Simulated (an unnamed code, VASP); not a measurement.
**One calculation of CaF, two programs**

```
Ca F
1.0
     1.90293   -2.61433    0.00000
     1.90293    2.61433    0.00000
     0.00000    0.00000    3.87444
Ca F
1 1
Direct
  0.00000 0.00000 0.50000
  0.50000 0.50000 0.00000
```

Alike in both runs: task relaxation of cell and atoms; functional PBE; k mesh 6 × 6 × 4; occupations gaussian, width 0.1 eV; no spin polarisation.

|  | VASP | unnamed code |
| --- | --- | --- |
| version | VASP 6.6.1 | unnamed code |
| potentials or method | VASP PAW PBE potentials, release 64 (Ca_sv, F_h) | scalar-relativistic, plane waves, PAW |
| plane-wave cutoff (eV) | 1350 | 420 |
| valence electrons in the cell | 17 | 17 |

The unnamed code gave:

```
gap on the k mesh at the Fermi level, each at its own relaxed structure (eV)  : none
relaxed volume (Å³/atom)                                                      : 22.81
relaxed length of the cell vector where the two differ most in proportion (Å) : 4.321
```

Question: Which values does VASP return?

Answer: gap on the k mesh at the Fermi level, each at its own relaxed structure (eV): none; relaxed volume (Å³/atom): 21.46; relaxed length of the cell vector where the two differ most in proportion (Å): 4.078.

A gap of «none» marks a metal or a gap that the smearing closes. One of these differences is far larger than is usual between the two programs; its cause wasn't traced.

The k mesh is coarse, so the values compare programs but aren't converged.

Time and hardware:

|  | VASP | unnamed code |
| --- | --- | --- |
| wall time | not given | 13 s |
| run on | 1 core | 1 thread |
| processor | Intel Xeon Platinum 8259CL (Skylake/Cascade Lake) | AMD EPYC 9R14 (Zen 4) |
| launch command | `mpirun -np 1 vasp_std > vasp.out` | `dft run input.yaml --threads 1 --pin off --max-ram 2560MiB --backend cpu --events-out ev --progress --plain --runs-dir out` |

Each time is that of a single run on a shared host, so it is rough. The unnamed code's time covers its whole relaxation, of 19 steps. The unnamed code was a development build.
